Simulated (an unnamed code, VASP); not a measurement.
## Ga: VASP beside the unnamed code

Contents of INCAR:

```
PREC = Accurate
ENCUT = 520
EDIFF = 1E-6
ISMEAR = -1
SIGMA = 0.05
LREAL = False
LASPH = True
NELM = 100
ALGO = Normal
ISIF = 2
LWAVE = False
LCHARG = True
GGA = PS
LELF = True
LVHAR = True
NBANDS = 34
```

The input KPOINTS:

```
regular mesh
0
Gamma
  9 9 8
```

The input POSCAR:

```
Ga
1.0
    2.2093095303     -3.7443699420      0.0000000000
    2.2093095303      3.7443699420      0.0000000000
    0.0000000000      0.0000000000      4.4244965772
Ga
4
Direct
    0.1525000000      0.8475000000      0.0785000000
    0.6525000000      0.3475000000      0.4215000000
    0.8475000000      0.1525000000      0.9215000000
    0.3475000000      0.6525000000      0.5785000000
```

Input for the unnamed code:

```yaml
crystal:
  lattice:
    - [2.2093095303, -3.744369942, 0.0]
    - [2.2093095303, 3.744369942, 0.0]
    - [0.0, 0.0, 4.4244965772]
  atoms:
    - { symbol: Ga, position: [0.1525, 0.8475, 0.0785] }
    - { symbol: Ga, position: [0.6525, 0.3475, 0.4215] }
    - { symbol: Ga, position: [0.8475, 0.1525, 0.9215] }
    - { symbol: Ga, position: [0.3475, 0.6525, 0.5785] }
kpoints:
  mp_grid: { grid: [9, 9, 8] }
  band_path:
    path:
      - [0.0, 0.0, 0.0]
      - [-0.5, 0.5, 0.0]
      - [-0.337035342, 0.662964658, 0.0]
      - [0.337035342, 0.337035342, 0.0]
      - [0.0, 0.0, 0.0]
      - [0.0, 0.0, 0.5]
      - [0.337035342, 0.337035342, 0.5]
      - [-0.337035342, 0.662964658, 0.5]
      - [-0.5, 0.5, 0.5]
    npoints: 5
scf:
  occupations: { method: fermi_dirac, width: 0.05 }
hamiltonian:
  xc: pbesol
  pseudopotentials: { kind: all_electron, lapw: { basis_error: 0.001 } }
output:
  forces: true
  stress: true
  eigenvalues: true
```

Change from the starting cell: volume scaled by 0.94.

Alike in both runs: task single point; functional PBEsol; k mesh 9 × 9 × 8; occupations fermi-dirac, width 0.05 eV; no spin polarisation.

```csv
,VASP,unnamed code
version,VASP 6.6.1,unnamed code
potentials or method,"VASP PAW PBE potentials, release 64 (Ga_d), cutoff 520 eV","all-electron LAPW, scalar-relativistic"
```

```tsv
	VASP	unnamed code	unnamed code less VASP
pressure (GPa)	2.8	2.8	-0.01
traceless stress, the component that is largest in VASP (GPa)	2.19	2.20	+0.011
rms of the force components (eV/Å)	0.277	0.280	+0.0029
```

VASP's potentials were made for PBE, not for PBEsol. Atom by atom the forces differ by 0.003 eV/Å (rms over components). The unnamed code ran all-electron here, and VASP with PAW potentials.

Time and hardware:

|  | VASP | unnamed code |
| --- | --- | --- |
| wall time | not given | 105 s |
| run on | 1 core | 1 thread |
| processor | Intel Xeon 8259CL | Intel Xeon Platinum 8375C (Ice Lake) |
| launch command | `mpirun -np 1 vasp_std > vasp.out` | `dft run input.yaml --threads 1 --pin off --max-ram 6144MiB --backend cpu --events-out ev --progress --plain --runs-dir out` |

Each time is that of a single run on a host shared with other jobs, which can slow it. A run may also have computed things that aren't shown. The unnamed code was a development build.
